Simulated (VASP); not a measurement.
## HfSiO4: single point with r2SCAN

The system is HfSiO4.

```
Hf Si O
1.0
    -1.85878    1.85878    4.88048
     1.85878   -1.85878    4.88048
     1.85878    1.85878   -4.88048
Hf Si O
1 1 4
Direct
  0.00000 0.00000 0.00000
  0.75000 0.25000 0.50000
  0.92774 0.42774 0.50000
  0.22172 0.22172 0.00000
  0.57226 0.07226 0.50000
  0.77828 0.77828 0.00000
```

```json
{
 "Program": "VASP 6.6.1",
 "Task": "single point",
 "Functional": "r2SCAN",
 "Potentials or basis": "VASP PAW PBE potentials, release 64 (Hf_pv, Si, O)",
 "Cutoff": "520 eV",
 "k mesh": "10 × 10 × 10",
 "Occupations": "gaussian, width 0.01 eV",
 "Spin": "no spin polarisation",
 "Dipole correction": "no",
 "Further INCAR settings": "ALGO = Normal; EDIFF = 1e-06; NBANDS = 28"
}
```

| Property | Result |
| --- | --- |
| Pressure | -1.5 GPa |
| Largest force | 0.171 eV/Å |
| Band gap on the k mesh | 4.42 eV |

Forces on the atoms (eV/Å):
```
Hf   0.000  0.000  0.000
Si   0.000  0.000  0.000
O    0.000  0.000  0.171
O    0.000  0.000 -0.133
O    0.000  0.000 -0.171
O    0.000  0.000  0.133
```

Stress tensor (GPa, compression positive):
```
-1.36  0.00  0.00
 0.00 -1.36  0.00
 0.00  0.00 -1.63
```

Levels at points of the mesh, in eV from the valence-band top:
| k point | band 15 | band 16 | band 17 | band 18 | band 19 | band 20 | band 21 | band 22 | band 23 | band 24 |
| --- | --- | --- | --- | --- | --- | --- | --- | --- | --- | --- |
| (0.00, 0.00, 0.00) | -2.55 | -2.55 | -1.37 | -0.60 | -0.60 | 4.52 | 5.06 | 7.62 | 8.03 | 8.06 |
| (0.50, 0.00, 0.00) | -2.67 | -2.33 | -1.54 | -1.45 | -1.11 | 4.96 | 5.78 | 7.54 | 7.56 | 8.37 |
| (0.50, 0.50, 0.00) | -2.92 | -2.56 | -2.10 | -1.13 | 0.00 | 4.61 | 4.72 | 7.13 | 8.36 | 8.46 |
| (0.50, 0.50, 0.50) | -2.35 | -2.35 | -1.66 | -0.45 | -0.45 | 4.57 | 5.67 | 6.66 | 7.92 | 8.03 |

Wall time 9.1 min on 1 thread of Intel(R) Xeon(R) 6975P-C (Granite Rapids), on a shared host, peak memory 0.39 GiB.

Caveat: the PAW data sets were made with another functional, which shifts forces and pressure a little; spin-orbit coupling is left out, which moves the levels of the heavy elements. A k mesh can miss the band edges.
